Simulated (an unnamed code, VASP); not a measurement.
GaN: VASP beside the unnamed code

```xyz
2
Lattice="2.2567 2.2567 0.0000 -2.2567 2.2567 0.0000 0.0000 2.2567 2.2567" Properties=species:S:1:pos:R:3 pbc="T T T"
Ga    0.0000    0.0000    0.0000
N    -1.1283    3.3850    1.1283
```

Alike in both runs: task single point; functional r2SCAN; k mesh 10 × 10 × 10; no spin polarisation.

|  | VASP | unnamed code |
| --- | --- | --- |
| version | VASP 6.6.1 | unnamed code |
| potentials or method | VASP PAW PBE potentials, release 64 (Ga_d, N_h) | PAW with the unnamed code's default frozen-core files, scalar-relativistic |
| plane-wave cutoff (eV) | 1460 | 500 |
| occupations | gaussian, width 0.01 eV | fixed |
| valence electrons in the cell | 18 | 18 |

The unnamed code gave:

* gap on the k mesh at the Fermi level (eV): 2.10
* pressure (GPa): -2.0

Problem. What did VASP give for the same quantities?

Solution. gap on the k mesh at the Fermi level (eV): 2.09; pressure (GPa): -1.0.

VASP's potentials were made for PBE, not for r2SCAN.

Cost of the runs:

- unnamed code: 3.6 s of wall time on 1 thread of an Intel Xeon at 2.3 GHz, started by `dft run input.yaml --threads 1 --pin off --max-ram 3072MiB --backend cpu --events-out ev --progress --plain --runs-dir out`.

Each time is that of a single run on a shared host, so it is rough. A time includes anything else that the run computed. The unnamed code was a development build.
